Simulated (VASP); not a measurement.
Wanted: the native input for a VASP 6.6.1 run.

- Task: single point
- Functional: PBE
- Potentials or basis: VASP PAW PBE potentials, release 64 (Sn_d, O, Zr_sv)
- Cutoff: 520 eV
- k mesh: 8 × 4 × 6
- Occupations: gaussian, width 0.01 eV
- Spin: non-collinear spin, zero start, spin-orbit coupling
- Dipole correction: no
- Further INCAR settings: ALGO = Normal; EDIFF = 1e-06; NBANDS = 124

The structure of ZrSn3O8 lies in POSCAR:

```
ZrSn3O8
1.0
    3.5160838474      0.0000000000      0.0000000000
    0.0000000000      7.2359368520      0.0000000000
    0.0000000000      0.0000000000      5.3949399212
Sn O Zr
3 8 1
Direct
    0.5000000000      0.2511811113      0.4940193453
    0.0000000000      0.0000000000      0.0109443839
    0.5000000000      0.7488188887      0.4940193453
    0.5000000000      0.0000000000      0.3270231909
    0.0000000000      0.2475027778      0.1806169951
    0.0000000000      0.2570819304      0.6793907272
    0.5000000000      0.0000000000      0.8261087954
    0.5000000000      0.5000000000      0.3144269019
    0.0000000000      0.7524972222      0.1806169951
    0.0000000000      0.7429180696      0.6793907272
    0.5000000000      0.5000000000      0.8166900993
    0.0000000000      0.5000000000     -0.0032475065
```

One way to write it, as run:

INCAR

```
PREC = Accurate
ENCUT = 520
EDIFF = 1E-6
ISMEAR = 0
SIGMA = 0.01
LREAL = F
LASPH = T
NELM = 150
ALGO = Normal
ISIF = 2
LWAVE = F
LCHARG = F
MAGMOM = 0 0 0 0 0 0 0 0 0 0 0 0 0 0 0 0 0 0 0 0 0 0 0 0 0 0 0 0 0 0 0 0 0 0 0 0
LORBIT = 11
LSORBIT = T
GGA_COMPAT = F
LORBMOM = T
LMAXMIX = 4
GGA = PE
NBANDS = 124
KPAR = 4
```

KPOINTS

```
Automatic mesh
0
Gamma
  8 4 6
```

Potentials or basis: VASP PAW PBE potentials, release 64 (Sn_d, O, Zr_sv).

Launch:

```sh
$ cat potpaw_PBE.64/Sn_d/POTCAR potpaw_PBE.64/O/POTCAR potpaw_PBE.64/Zr_sv/POTCAR > POTCAR
$ mpirun -np 4 vasp_ncl > vasp.out
```

It gave:

* Pressure: 7.6 GPa
* Largest force: 0.353 eV/Å
* Net moment: 0.00 μB per cell
* Valence electrons inside the program's atomic spheres: Sn 12.22, 12.26 (each value once); O 5.06, 5.07, 5.05, 5.04, 5.10 (each value once); Zr 9.68

Caveat: the cell stands under pressure.

It took 19 min on 4 MPI ranks on Intel(R) Xeon(R) Platinum 8488C (Sapphire Rapids), on a shared host, peak memory 1.9 GiB a rank.
